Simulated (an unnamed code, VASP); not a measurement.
## Two plane-wave programs on SiO2

INCAR

```
SYSTEM = SiO2
PREC = Accurate
ENCUT = 520
EDIFF = 1E-7
ISMEAR = 0
SIGMA = 0.02
LREAL = .False.
LASPH = .True.
NELM = 100
ALGO = Normal
ISIF = 2
LWAVE = .False.
LCHARG = .False.
GGA = PE
NBANDS = 34
```

File KPOINTS:

```
Automatic mesh
0
Gamma
  6 6 4
  0 0 0
```

POSCAR

```
SiO2
1.0
    4.9414362900      0.0017556296      0.0217624014
   -2.4691977252      4.3969673079     -0.0430083332
    0.0238301798     -0.0406220501      5.6226545931
Si O
3 6
Direct
    0.0157190752      0.4910415530      0.3370872053
    0.5306081036      0.5017423402      0.6810252178
    0.5109991829     -0.0141368192     -0.0003955015
    0.6035022957      0.7895071525      0.8279628815
    0.8008572412      0.5668759062      0.5059419357
    0.7834335528      0.2076855126      0.1690302533
    0.3938299317      0.1880652067      0.8367418213
    0.2088984672      0.4324096912      0.4846871167
    0.2211813280      0.8080763914      0.1666308723
```

Input for the unnamed code:

```yaml
crystal:
  lattice:
    - [4.94143629, 0.0017556296, 0.0217624014]
    - [-2.4691977252, 4.3969673079, -0.0430083332]
    - [0.0238301798, -0.0406220501, 5.6226545931]
  atoms:
    - { symbol: Si, position: [0.0157190752, 0.491041553, 0.3370872053] }
    - { symbol: Si, position: [0.5306081036, 0.5017423402, 0.6810252178] }
    - { symbol: Si, position: [0.5109991829, -0.0141368192, -0.0003955015] }
    - { symbol: O, position: [0.6035022957, 0.7895071525, 0.8279628815] }
    - { symbol: O, position: [0.8008572412, 0.5668759062, 0.5059419357] }
    - { symbol: O, position: [0.7834335528, 0.2076855126, 0.1690302533] }
    - { symbol: O, position: [0.3938299317, 0.1880652067, 0.8367418213] }
    - { symbol: O, position: [0.2088984672, 0.4324096912, 0.4846871167] }
    - { symbol: O, position: [0.221181328, 0.8080763914, 0.1666308723] }
basis:
  ecutwfc: 420
kpoints:
  mp_grid: { grid: [6, 6, 4] }
hamiltonian:
  xc: pbe
scf:
  occupations: { method: gaussian, width: 0.02 }
output:
  forces: true
  stress: true
  eigenvalues: true
```

Change from the starting cell: all atoms moved at random (sigma 0.07 Å), cell strained at random (1 %).

Alike in both runs: task single point; functional PBE; k mesh 6 × 6 × 4; occupations gaussian, width 0.02 eV; no spin polarisation.

|  | VASP | unnamed code |
| --- | --- | --- |
| version | VASP 6.6.1 | unnamed code |
| potentials or method | VASP PAW PBE potentials, release 64 (Si, O), cutoff 520 eV | scalar-relativistic, plane waves, PAW |
| valence electrons in the cell | 48 | 48 |

|  | VASP | unnamed code | unnamed code less VASP |
| --- | --- | --- | --- |
| gap on the k mesh at the Fermi level (eV) | 5.33 | 5.33 | +0.001 |
| least direct gap on the mesh (eV) | 5.49 | 5.49 | -0.002 |
| pressure (GPa) | 11.1 | 11.2 | +0.04 |
| traceless stress, the component that is largest in VASP (GPa) | 7.64 | 7.76 | +0.117 |
| rms of the force components (eV/Å) | 3.744 | 3.768 | +0.0243 |

Atom by atom the forces differ by 0.044 eV/Å (rms over components).

Run times:

- unnamed code: 13 s of wall time on 2 threads of an Intel Xeon Platinum 8259CL (Skylake/Cascade Lake), started by `dft run input.yaml --threads 2 --pin off --max-ram 5120MiB --backend cpu --events-out ev --progress --plain --runs-dir out`.

Each run was timed once on a host shared with other jobs, which can slow it. A time includes anything else that the run computed. The unnamed code was a development build. These times show the scale of the cost.
